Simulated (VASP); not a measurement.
Set up this calculation in VASP 6.6.1, as the native input.

```yaml
Task: single point
Functional: PBE
Potentials_or_basis: VASP PAW PBE potentials, release 64 (Li_sv, Pr_3, N), 4f in core
Cutoff: 750 eV
k_mesh: 4 × 4 × 4
Occupations: gaussian, width 0.2 eV
Spin: no spin polarisation
Dipole_correction: no
Further_INCAR_settings: ALGO = Normal; EDIFF = 1e-06; NBANDS = 32
```

The structure of LiPr3N2 lies in POSCAR:

```
LiPr3N2
1.0
   -2.5872481711      2.5872481711      4.9371986900
    2.5872481711     -2.5872481711      4.9371986900
    2.5872481711      2.5872481711     -4.9371986900
Li Pr N
1 3 2
Direct
    0.4581804358      0.4581804358      0.0000000000
    0.7082529459      0.2082529459      0.5000000000
    0.2082529459      0.7082529459      0.5000000000
   -0.0419416014     -0.0419416014      0.0000000000
    0.9586302469      0.4586302469      0.5000000000
    0.4586302469      0.9586302469      0.5000000000
```

The cell was generated, and may not be a known phase.

These files were run (other wordings do the same):

INCAR

```
ALGO = Normal
EDIFF = 1E-6
ENCUT = 750
GGA = PE
GGA_COMPAT = F
ISIF = 2
ISMEAR = 0
LASPH = T
LCHARG = F
LMAXMIX = 6
LREAL = F
LWAVE = F
NBANDS = 32
NELM = 200
PREC = Accurate
SIGMA = 0.2
```

KPOINTS

```
k-points
0
Gamma
  4 4 4
```

Potentials or basis: VASP PAW PBE potentials, release 64 (Li_sv, Pr_3, N), 4f in core.

Command:

```bash
$ cat potpaw_PBE.64/Li_sv/POTCAR potpaw_PBE.64/Pr_3/POTCAR potpaw_PBE.64/N/POTCAR > POTCAR
$ mpirun -np 1 vasp_std > vasp.out
```

It gave:

```
Pressure               : -0.3 GPa
Largest force          : 0.010 eV/Å
Band gap on the k mesh : zero (bands 23 and 24 overlap by 0.62 eV)
```

Caveat: spin-orbit coupling is left out, which moves the levels of the heavy elements; the 4f electrons are frozen in the core, so they carry no moment and show no levels; the run has no spin polarisation.

It took 110 s on 1 thread of Intel(R) Xeon(R) 6975P-C (Granite Rapids), on a shared host, peak memory 0.43 GiB.
